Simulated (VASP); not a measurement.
GaAs: single point with PBE

GaAs:

```xyz
2
Lattice="0.0548 2.8313 2.8313 2.8313 0.0548 2.8313 2.8313 2.8313 0.0548" Properties=species:S:1:pos:R:3 pbc="T T T"
Ga    0.0075    0.0075    0.0075
As    1.4218    1.4218    1.4218
```

This cell differs from its parent crystal: epitaxial 111 strain -2.0%.

| Quantity | Value |
| --- | --- |
| Program | VASP 6.6.1 |
| Task | single point |
| Functional | PBE |
| Potentials or basis | VASP PAW PBE potentials, release 64 (Ga_d, As) |
| Cutoff | 520 eV |
| k mesh | 8 × 8 × 8 |
| Occupations | fermi-dirac, width 0.02 eV |
| Spin | no spin polarisation |

| Quantity | Value |
| --- | --- |
| Pressure | 5.5 GPa |
| Largest force | 0.028 eV/Å |
| Band gap on the k mesh | 0.60 eV |

Forces in eV/Å, atoms in the order of the input:
```
Ga   0.016  0.016  0.016
As  -0.016 -0.016 -0.016
```

Stress tensor (GPa, compression positive):
```
 5.48 -1.18 -1.18
-1.18  5.48 -1.18
-1.18 -1.18  5.48
```

Levels at points of the mesh, in eV from the valence-band top:
| k point | band 5 | band 6 | band 7 | band 8 | band 9 | band 10 | band 11 | band 12 | band 13 | band 14 |
| --- | --- | --- | --- | --- | --- | --- | --- | --- | --- | --- |
| (0.00, 0.00, 0.00) | -14.85 | -12.99 | -0.25 | 0.00 | 0.00 | 0.60 | 3.48 | 3.76 | 3.76 | 7.59 |
| (0.50, 0.00, 0.00) | -14.85 | -11.11 | -6.84 | -1.37 | -1.24 | 0.89 | 4.46 | 4.57 | 7.64 | 10.49 |
| (0.50, 0.50, 0.00) | -14.84 | -10.37 | -7.02 | -2.96 | -2.73 | 1.25 | 1.64 | 10.21 | 10.21 | 11.22 |
| (0.50, 0.50, 0.50) | -14.85 | -11.26 | -6.92 | -1.11 | -1.11 | 1.28 | 4.70 | 4.70 | 7.85 | 10.33 |

Run time: 81 s on 1 thread of Intel Xeon 8259CL (shared host), peak memory 0.2 GiB.

Caveat: the cell differs from its parent crystal (epitaxial 111 strain -2.0%); the cell stands under pressure. A k mesh can miss the band edges.
